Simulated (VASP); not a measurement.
# AlRu (Pm-3m) in VASP: notebook, part 2 of 2

VASP 6.6.1.

### Step 3. Single point, r2SCAN (equal strain along all axes, cell held: +4.5 %)

Input file POSCAR:

```
AlRu
1.0
    3.1167077348      0.0000000000      0.0000000000
    0.0000000000      3.1167077348      0.0000000000
    0.0000000000      0.0000000000      3.1167077348
Al Ru
1 1
Direct
    0.0000000000      0.0000000000      0.0000000000
    0.5000000000      0.5000000000      0.5000000000
```

Input file INCAR.step1:

```
  ALGO = Normal
  EDIFF = 1E-4
  ENCUT = 520
  GGA = PE
  ISMEAR = 0
  LASPH = True
  LCHARG = False
  LREAL = False
  LWAVE = True
  NBANDS = 16
  NELM = 60
  PREC = Accurate
  SIGMA = 0.1
```

Input file INCAR.step2:

```
  ALGO = Normal
  EDIFF = 1E-6
  ENCUT = 520
  ISIF = 2
  ISMEAR = 0
  ISTART = 1
  LASPH = True
  LCHARG = False
  LMIXTAU = True
  LREAL = False
  LWAVE = False
  METAGGA = R2SCAN
  NBANDS = 16
  NELM = 60
  PREC = Accurate
  SIGMA = 0.1
```

Input file KPOINTS:

```
k-points
0
Gamma
  18 18 18
```

Potentials or basis: VASP PAW PBE potentials, release 64 (Al, Ru_pv).

Started as:

```
$ cat potpaw_PBE.64/Al/POTCAR potpaw_PBE.64/Ru_pv/POTCAR > POTCAR
$ cp INCAR.step1 INCAR
$ mpirun -np 1 vasp_std > vasp.out
$ cp INCAR.step2 INCAR
$ mpirun -np 1 vasp_std > vasp.out
```

OUTCAR:

```text
EDIFF = 1E-6
   ENCUT = 520
   ISIF = 2
   ISMEAR = 0
   ISTART = 1
   LASPH = True
   LREAL = False
   METAGGA = R2SCAN
   NELM = 60
   PREC = Accurate

 ion  position               nearest neighbor table
   1  0.000  0.000  0.000-   2 2.70   2 2.70   2 2.70   2 2.70   2 2.70   2 2.70   2 2.70   2 2.70

   2  0.500  0.500  0.500-   1 2.70   1 2.70   1 2.70   1 2.70   1 2.70   1 2.70   1 2.70   1 2.70

  LATTYP: Found a simple cubic cell.
 ALAT       =     3.1167077348

  Lattice vectors:

 A1 = (   3.1167077348,   0.0000000000,   0.0000000000)
 A2 = (   0.0000000000,   3.1167077348,   0.0000000000)
 A3 = (   0.0000000000,   0.0000000000,   3.1167077348)

Analysis of symmetry for initial positions (statically):
=====================================================================
 Subroutine PRICEL returns:
 Original cell was already a primitive cell.

 Routine SETGRP: Setting up the symmetry group for a
 simple cubic supercell.

 Subroutine GETGRP returns: Found 48 space group operations
 (whereof 48 operations were pure point group operations)
 out of a pool of 48 trial point group operations.

The static configuration has the point symmetry O_h .

Analysis of symmetry for dynamics (positions and initial velocities):
=====================================================================
 Subroutine PRICEL returns:
 Original cell was already a primitive cell.

 Routine SETGRP: Setting up the symmetry group for a
 simple cubic supercell.

 Subroutine GETGRP returns: Found 48 space group operations
 (whereof 48 operations were pure point group operations)
 out of a pool of 48 trial point group operations.

The dynamic configuration has the point symmetry O_h .

 Subroutine INISYM returns: Found 48 space group operations
 (whereof 48 operations are pure point group operations),
 and found     1 'primitive' translations

----------------------------------------------------------------------------------------

                                     Primitive cell
[... 106 lines left out ...]
   ISMEAR =     0;   SIGMA  =   0.10  broadening in eV -4-tet -1-fermi 0-gaus
   EFERMI_NEDOS =   21; number of points for ismear=-14 and -15
   IALGO  =     38    algorithm
   IMIX   =      4    mixing-type and parameters
     AMIX     =   0.40;   BMIX     =  1.00
     AMIX_MAG =   1.60;   BMIX_MAG =  1.00
  volume/ion in A,a.u.               =      15.14       102.15
  Fermi-wavevector in a.u.,A,eV,Ry     =   1.350605  2.552274 24.818852  1.824134
  Thomas-Fermi vector in A             =   2.478096
   LORBIT       =      0    0 simple, 1 ext, 2 COOP (PROOUT), +10 PAW based schemes
   METAGGA = R2SCAN    functional components
   LHFCALC =     F    Hartree Fock is set to
   AEXX    =    0.0000 exact exchange contribution
   IVDW    =     0    specifies the selected vdW correction
   LEPSILON=     F    determine dielectric tensor
   LRPA    =     F    only Hartree local field effects (RPA)
 non-spin polarized calculation
 Gauss-broadening in eV      SIGMA  =   0.10
  energy-cutoff  :      520.00
  volume of cell :       30.28
 maximum number of plane-waves:       840
 NGX is ok and might be reduce to    24

 number of electron      16.9999998 magnetization

 Free energy of the ion-electron system (eV)
  ---------------------------------------------------
  ext. energy  EPLUGINS =         0.00000000
  ---------------------------------------------------
  free energy    TOTEN  =       -33.32760350 eV

  energy without entropy =      -33.31856575  energy(sigma->0) =      -33.32308463

 E-fermi :   8.9128     XC(G=0): -12.9434

 val. band max:        8.9117065670   @ k =   0.2778   0.1111   0.0556
 cond. band min:       8.9221934683   @ k =   0.0556   0.0556   0.0000
 fundamental gap:      0.0104869013
 Fermi energy:         8.9127779439

 k-point     1 :       0.0000    0.0000    0.0000
  band No.  band energies     occupation
      1     -34.1230      2.00000
      2     -34.1230      2.00000
      3     -34.1230      2.00000
      4      -0.5242      2.00000
      5       5.8938      2.00000
      6       5.8938      2.00000
[... 433 lines left out ...]
      3     -34.1122      2.00000
      4       1.5724      2.00000
      5       5.4041      2.00000
      6       6.4936      2.00000
[... 8 lines left out ...]
     15      22.3478      0.00000
     16      22.9156      0.00000

 [... further k-points ...]
[... 5 lines left out ...]
  --------------------------------------------------------------------------------------
  -------------------------------------------------------------------------------------
  Total       -4.1456658     -4.1456658     -4.1456658     -0.0000000     -0.0000000      0.0000000
  in kB     -219.3899029   -219.3899029   -219.3899029     -0.0000000     -0.0000000      0.0000000
  external PRESSURE =    -219.3899029 kB  Pullay stress =       0.0000000 kB

 VOLUME and BASIS-vectors are now :
 -----------------------------------------------------------------------------
  energy-cutoff  :      520.00
  volume of cell :       30.28
      direct lattice vectors                 reciprocal lattice vectors
     3.116707735  0.000000000  0.000000000     0.320851387  0.000000000  0.000000000
     0.000000000  3.116707735  0.000000000     0.000000000  0.320851387  0.000000000
     0.000000000  0.000000000  3.116707735     0.000000000  0.000000000  0.320851387

 POSITION                                       TOTAL-FORCE (eV/Angst)
 -----------------------------------------------------------------------------------
      0.00000      0.00000      0.00000         0.000000      0.000000      0.000000
      1.55835      1.55835      1.55835         0.000000      0.000000      0.000000
 -----------------------------------------------------------------------------------
    total drift:                                0.000000     -0.000000     -0.000000

  FREE ENERGIE OF THE ION-ELECTRON SYSTEM (eV)
  ---------------------------------------------------
  free  energy   TOTEN  =       -33.3276034996 eV

  energy  without entropy=      -33.3185657519  energy(sigma->0) =      -33.32308463
```

OUTCAR.step1:

```text
EDIFF = 1E-4
   ENCUT = 520
   GGA = PE
   ISMEAR = 0
   LASPH = True
[... 678 lines left out ...]
 -----------------------------------------------------------------------------------
      0.00000      0.00000      0.00000         0.000000      0.000000      0.000000
      1.55835      1.55835      1.55835         0.000000      0.000000      0.000000
 -----------------------------------------------------------------------------------
    total drift:                                0.000000     -0.000000     -0.000000

  FREE ENERGIE OF THE ION-ELECTRON SYSTEM (eV)
  ---------------------------------------------------
  free  energy   TOTEN  =       -14.0712161663 eV

  energy  without entropy=      -14.0620776425  energy(sigma->0) =      -14.06664690
```

OSZICAR.step1:

```text
N       E                     dE             d eps       ncg     rms          rms(c)
DAV:   1     0.113335000694E+03    0.11334E+03   -0.90940E+03  7160   0.969E+02
DAV:   2    -0.128785775907E+02   -0.12621E+03   -0.12004E+03  8336   0.284E+02
DAV:   3    -0.146885191033E+02   -0.18099E+01   -0.18041E+01  8496   0.356E+01
DAV:   4    -0.147029258857E+02   -0.14407E-01   -0.14393E-01  9432   0.330E+00
DAV:   5    -0.147031641680E+02   -0.23828E-03   -0.23763E-03  8584   0.386E-01    0.940E+00
DAV:   6    -0.141950708136E+02    0.50809E+00   -0.23945E+00  8168   0.163E+01    0.238E+00
DAV:   7    -0.140885168150E+02    0.10655E+00   -0.25832E-01  7552   0.545E+00    0.156E+00
DAV:   8    -0.140714936901E+02    0.17023E-01   -0.24956E-02  8528   0.127E+00    0.198E-01
DAV:   9    -0.140712281351E+02    0.26555E-03   -0.59167E-04  8872   0.176E-01    0.116E-01
DAV:  10    -0.140712161663E+02    0.11969E-04   -0.46453E-05  5264   0.749E-02
   1 F= -.14071216E+02 E0= -.14066647E+02  d E =-.913852E-02
```

Wall time 3.4 min (1 thread of Intel Xeon Platinum 8375C at 2.90GHz (Ice Lake), shared host); peak memory 0.22 GiB.

What came out:

```yaml
Free_energy: -33.3276 eV
Pressure: -21.9 GPa
Band_gap_on_the_k_mesh: zero (an odd number of electrons rules out a gap without spin polarisation)
```

Levels at points of the mesh, in eV from the Fermi level:
```tsv
k point	band 6	band 7	band 8	band 9	band 10	band 11	band 12	band 13
(0.00, 0.00, 0.00)	-3.02	0.14	0.14	0.14	5.93	5.93	5.93	10.27
(0.50, 0.00, 0.00)	-2.29	-1.43	-1.43	0.35	2.09	7.80	10.27	10.97
(0.50, 0.50, 0.00)	-1.37	-1.37	-1.01	-1.01	1.44	4.88	5.54	10.27
(0.50, 0.50, 0.50)	-4.22	1.52	1.52	2.44	4.06	4.06	4.06	7.85
```

Caveat: the cell differs from its parent crystal (equal strain along all axes, cell held: +4.5 %); the cell stands under tension; the PAW data sets were made with another functional, which shifts forces and pressure a little.
